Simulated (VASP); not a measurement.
# PbSe (Pm-3m) in VASP: further runs, part 2 of 2

VASP 6.6.1. The steps go on from the part before.

**6. Single point, HSE06**

This run uses another cell than the first one, of 27.64 Å³/atom, 1.020 times its volume.

POSCAR reads:

```
PbSe
1.0
    3.8093844655      0.0000000000      0.0000000000
    0.0000000000      3.8093844655      0.0000000000
    0.0000000000      0.0000000000      3.8093844655
Pb Se
1 1
Direct
    0.0000000000      0.0000000000      0.0000000000
    0.5000000000      0.5000000000      0.5000000000
```

INCAR.step1 reads:

```
ALGO = Normal ; EDIFF = 1E-5
ENCUT = 520 ; GGA = PE
ISIF = 2 ; ISMEAR = -1
LASPH = True ; LCHARG = False
LREAL = False ; LWAVE = True
NBANDS = 17 ; NELM = 100
PREC = Accurate ; SIGMA = 0.05
```

INCAR.step2 reads:

```
ALGO = Normal ; EDIFF = 1E-7
ENCUT = 520 ; GGA = PE
HFSCREEN = 0.2079 ; ISIF = 2
ISMEAR = -1 ; ISTART = 1
LASPH = True ; LCHARG = False
LHFCALC = True ; LREAL = False
LWAVE = False ; NBANDS = 17
NELM = 100 ; PREC = Accurate
PRECFOCK = Normal ; SIGMA = 0.05
```

KPOINTS reads:

```
k-points
0
Gamma
  4 4 4
```

Potentials or basis: VASP PAW PBE potentials, release 64 (Pb_d, Se).

Started as:

```console
> cat potpaw_PBE.64/Pb_d/POTCAR potpaw_PBE.64/Se/POTCAR > POTCAR
> cp INCAR.step1 INCAR
> mpirun -np 1 vasp_std > vasp.out
> cp INCAR.step2 INCAR
> mpirun -np 1 vasp_std > vasp.out
```

OUTCAR:

```text
EDIFF = 1E-7
   ENCUT = 520
   GGA = PE
   HFSCREEN = 0.2079
   ISIF = 2
   ISMEAR = -1
   ISTART = 1
   LASPH = True
   LHFCALC = True
   LREAL = False
   NELM = 100
   PREC = Accurate
   PRECFOCK = Normal

 ion  position               nearest neighbor table
   1  0.000  0.000  0.000-   2 3.30   2 3.30   2 3.30   2 3.30   2 3.30   2 3.30   2 3.30   2 3.30

   2  0.500  0.500  0.500-   1 3.30   1 3.30   1 3.30   1 3.30   1 3.30   1 3.30   1 3.30   1 3.30

  LATTYP: Found a simple cubic cell.
 ALAT       =     3.8093844655

  Lattice vectors:

 A1 = (   3.8093844655,   0.0000000000,   0.0000000000)
 A2 = (   0.0000000000,   3.8093844655,   0.0000000000)
 A3 = (   0.0000000000,   0.0000000000,   3.8093844655)

Analysis of symmetry for initial positions (statically):
=====================================================================
 Subroutine PRICEL returns:
 Original cell was already a primitive cell.

 Routine SETGRP: Setting up the symmetry group for a
 simple cubic supercell.

 Subroutine GETGRP returns: Found 48 space group operations
 (whereof 48 operations were pure point group operations)
 out of a pool of 48 trial point group operations.

The static configuration has the point symmetry O_h .

Analysis of symmetry for dynamics (positions and initial velocities):
=====================================================================
 Subroutine PRICEL returns:
 Original cell was already a primitive cell.

 Routine SETGRP: Setting up the symmetry group for a
 simple cubic supercell.

 Subroutine GETGRP returns: Found 48 space group operations
 (whereof 48 operations were pure point group operations)
 out of a pool of 48 trial point group operations.

The dynamic configuration has the point symmetry O_h .

 Subroutine INISYM returns: Found 48 space group operations
 (whereof 48 operations are pure point group operations),
 and found     1 'primitive' translations

----------------------------------------------------------------------------------------

                                     Primitive cell

  volume of cell :      55.2795

  direct lattice vectors                    reciprocal lattice vectors
     3.809384465  0.000000000  0.000000000     0.262509602  0.000000000  0.000000000
     0.000000000  3.809384465  0.000000000     0.000000000  0.262509602  0.000000000
     0.000000000  0.000000000  3.809384465     0.000000000  0.000000000  0.262509602

  length of vectors
     3.809384465  3.809384465  3.809384465     0.262509602  0.262509602  0.262509602

  position of ions in fractional coordinates (direct lattice)
     0.000000000  0.000000000  0.000000000
     0.500000000  0.500000000  0.500000000

  ion indices of the primitive-cell ions
   primitive index   ion index
                 1           1
                 2           2

[... 27 lines left out ...]
            Coordinates               Weight
  0.000000  0.000000  0.000000      1.000000
  0.250000  0.000000  0.000000      6.000000
  0.500000  0.000000  0.000000      3.000000
  0.250000  0.250000  0.000000     12.000000
  0.500000  0.250000  0.000000     12.000000
  0.500000  0.500000  0.000000      3.000000
  0.250000  0.250000  0.250000      8.000000
  0.500000  0.250000  0.250000     12.000000
  0.500000  0.500000  0.250000      6.000000
  0.500000  0.500000  0.500000      1.000000
   k-points           NKPTS =     10   k-points in BZ     NKDIM =     64   number of bands    NBANDS=     17
   number of dos      NEDOS =    301   number of ions     NIONS =      2
   total plane-waves  NPLWV =  21952
   dimension x,y,z NGX =    28 NGY =   28 NGZ =   28
   dimension x,y,z NGXF=    56 NGYF=   56 NGZF=   56
   ions per type =               1   1
   NGX,Y,Z   is equivalent  to a cutoff of  12.22, 12.22, 12.22 a.u.
   NGXF,Y,Z  is equivalent  to a cutoff of  24.44, 24.44, 24.44 a.u.
 SYSTEM =  unknown system
   PREC   = accura    normal or accurate (medium, high low for compatibility)
   ISTART =      1    job   : 0-new  1-cont  2-samecut
   ICHARG =      0    charge: 1-file 2-atom 10-const
   ISPIN  =      1    spin polarized calculation?
   LNONCOLLINEAR =      F non collinear calculations
   LSORBIT =      F    spin-orbit coupling
   LASPH  =      T    aspherical Exc in radial PAW
   ENCUT  =  520.0 eV  38.22 Ry    6.18 a.u.   7.08  7.08  7.08*2*pi/ulx,y,z
   NELM   =    100;   NELMIN=  2; NELMDL=  0     # of ELM steps
   EDIFF  = 0.1E-06   stopping-criterion for ELM
   LREAL  =      F    real-space projection
   EDIFFG = 0.1E-05   stopping-criterion for IOM
   NSW    =      0    number of steps for IOM
   IBRION =     -1    ionic relax: 0-MD 1-quasi-New 2-CG
   NFREE  =      0    steps in history (QN), initial steepest desc. (CG)
   ISIF   =      2    stress and relaxation
   ISYM   =      3    0-nonsym 1-usesym 2-fastsym
   POTIM  = 0.5000    time-step for ionic-motion
   TEBEG  =    0.0;   TEEND  =   0.0 temperature during run
   PSTRESS=    0.0 pullay stress
   NELECT =      20.0000    total number of electrons
   NUPDOWN=      -1.0000    fix difference up-down
   EMIN   =  10.00;   EMAX   =-10.00  energy-range for DOS
   EFERMI =   0.00;   METHOD = LEGACY
   ISMEAR =    -1;   SIGMA  =   0.05  broadening in eV -4-tet -1-fermi 0-gaus
   EFERMI_NEDOS =   21; number of points for ismear=-14 and -15
   IALGO  =     38    algorithm
   IMIX   =      1    mixing-type and parameters
     AMIX     =   0.40;   BMIX     =  1.00
     AMIX_MAG =   1.60;   BMIX_MAG =  1.00
  volume/ion in A,a.u.               =      27.64       186.52
  Fermi-wavevector in a.u.,A,eV,Ry     =   1.166532  2.204426 18.514769  1.360797
  Thomas-Fermi vector in A             =   2.303044
   LORBIT       =      0    0 simple, 1 ext, 2 COOP (PROOUT), +10 PAW based schemes
   GGA     = PE    functional components
   LHFCALC =     T    Hartree Fock is set to
   PRECFOCK=normal    Normal, Fast or Accurate (Low or Medium for compatibility)
   ENCUT4O =  -1.0   cutoff for four orbital integrals eV
   NKREDX  =     1    reduce k-point grid by
   NKREDY  =     1    reduce k-point grid by
   NKREDZ  =     1    reduce k-point grid by
   AEXX    =    0.2500 exact exchange contribution
   HFSCREEN=    0.2079 screening length (either q_TF or 0.3 A-1)
   HFSCREENC=   0.2079 screening length for correlation (either q_TF or 0.3 A-1)
   ENCUTFOCK=  -1.0 apply spherical cutoff to Coloumb kernel
   IVDW    =     0    specifies the selected vdW correction
   LEPSILON=     F    determine dielectric tensor
   LRPA    =     F    only Hartree local field effects (RPA)
 non-spin polarized calculation
  energy-cutoff  :      520.00
  volume of cell :       55.28
 maximum number of plane-waves:      1503
  NGX = 24; NGY = 24; NGZ = 24

 number of electron      20.0000000 magnetization

 Free energy of the ion-electron system (eV)
  ---------------------------------------------------
  ext. energy  EPLUGINS =         0.00000000
  ---------------------------------------------------
  free energy    TOTEN  =        -9.09310941 eV

  energy without entropy =       -9.08479901  energy(sigma->0) =       -9.08895421

 E-fermi :   4.7317     XC(G=0):  -8.1814

 val. band max:        4.5972405244   @ k =   0.5000   0.2500   0.0000
 cond. band min:       4.7752242956   @ k =   0.5000   0.5000   0.0000
 fundamental gap:      0.1779837713
 Fermi energy:         4.7317300381

 k-point     1 :       0.0000    0.0000    0.0000
  band No.  band energies     occupation
      1     -13.9557      2.00000
      2     -13.9557      2.00000
      3     -13.8183      2.00000
      4     -13.8183      2.00000
      5     -13.8183      2.00000
      6      -9.6167      2.00000
[... 177 lines left out ...]
      4     -13.7759      2.00000
      5     -13.7759      2.00000
      6      -7.5426      2.00000
[... 9 lines left out ...]
     16      19.5775      0.00000
     17      23.1954      0.00000

------------------------ aborting loop because EDIFF is reached ----------------------------------------

  FORCE on cell =-STRESS in cart. coord.  units (eV):
  Direction    XX          YY          ZZ          XY          YZ          ZX
  --------------------------------------------------------------------------------------
  -------------------------------------------------------------------------------------
  Total       -0.7105259     -0.7105259     -0.7105259     -0.0000000     -0.0000000      0.0000000
  in kB      -20.5933066    -20.5933066    -20.5933066     -0.0000000     -0.0000000      0.0000000
  external PRESSURE =     -20.5933066 kB  Pullay stress =       0.0000000 kB

 VOLUME and BASIS-vectors are now :
 -----------------------------------------------------------------------------
  energy-cutoff  :      520.00
  volume of cell :       55.28
      direct lattice vectors                 reciprocal lattice vectors
     3.809384465  0.000000000  0.000000000     0.262509602  0.000000000  0.000000000
     0.000000000  3.809384465  0.000000000     0.000000000  0.262509602  0.000000000
     0.000000000  0.000000000  3.809384465     0.000000000  0.000000000  0.262509602

 POSITION                                       TOTAL-FORCE (eV/Angst)
 -----------------------------------------------------------------------------------
      0.00000      0.00000      0.00000         0.000000      0.000000      0.000000
      1.90469      1.90469      1.90469         0.000000      0.000000      0.000000
 -----------------------------------------------------------------------------------
    total drift:                               -0.000008     -0.000005      0.000000

  FREE ENERGIE OF THE ION-ELECTRON SYSTEM (eV)
  ---------------------------------------------------
  free  energy   TOTEN  =        -9.0931094116 eV

  energy  without entropy=       -9.0847990102  energy(sigma->0) =       -9.08895421
```

It took 7.2 min on 1 thread of Intel Xeon Platinum 8488C (Sapphire Rapids), shared host; peak memory 0.28 GiB.

What came out:

* Free energy: -9.0931 eV
* Pressure: -2.1 GPa
* Band gap on the k mesh: zero (band 10 reaches 4.78 eV, above the bottom of band 11 at 4.55 eV)

Caveat: the k points lie up to 0.41 Å⁻¹ apart; the PAW data sets were made with another functional, which shifts forces and pressure a little; spin-orbit coupling is left out, which moves the levels of the heavy elements.

**7. Overview**

```tsv
task	level	spin	cell	k mesh	cutoff (eV)	grid for exact exchange (PRECFOCK)	screening parameter	gap on the mesh (eV)	pressure (GPa)	relaxed volume (Å³/atom)
relaxation of cell and atoms	BLYP	off	relaxed from a = 3.784 Å, 2 atoms	7 × 7 × 7	600	-	-	0.06	0.0	29.46
relaxation of cell and atoms	PBE+D3(BJ)	off	relaxed from a = 3.784 Å, 2 atoms	7 × 7 × 7	600	-	-	none	0.0	25.80
relaxation of cell and atoms	PBE+D4	off	relaxed from a = 3.784 Å, 2 atoms	7 × 7 × 7	600	-	-	none	0.0	25.83
single point	r2SCAN	non-collinear, zero start, SOC	a = 3.784 Å, 2 atoms	5 × 5 × 5	520	-	-	-	-1.0	-
single point	HSE06	off	a = 3.809 Å, 2 atoms	4 × 4 × 4	520	Normal	0.2079 1/Å	none	-2.1	-
```

Alike in all rows: potentials or basis VASP PAW PBE potentials, release 64 (Pb_d, Se); smearing fermi-dirac 0.05 eV.

Caveats: some runs use coarse meshes; spin-orbit coupling is left out, which moves the levels of the heavy elements (some runs); the PAW data sets were made with another functional, which shifts forces and pressure a little (some runs); pairwise dispersion overbinds metals, which lowers pressure and volume (some runs).

Absolute energies hang on the potentials; compare differences alone.
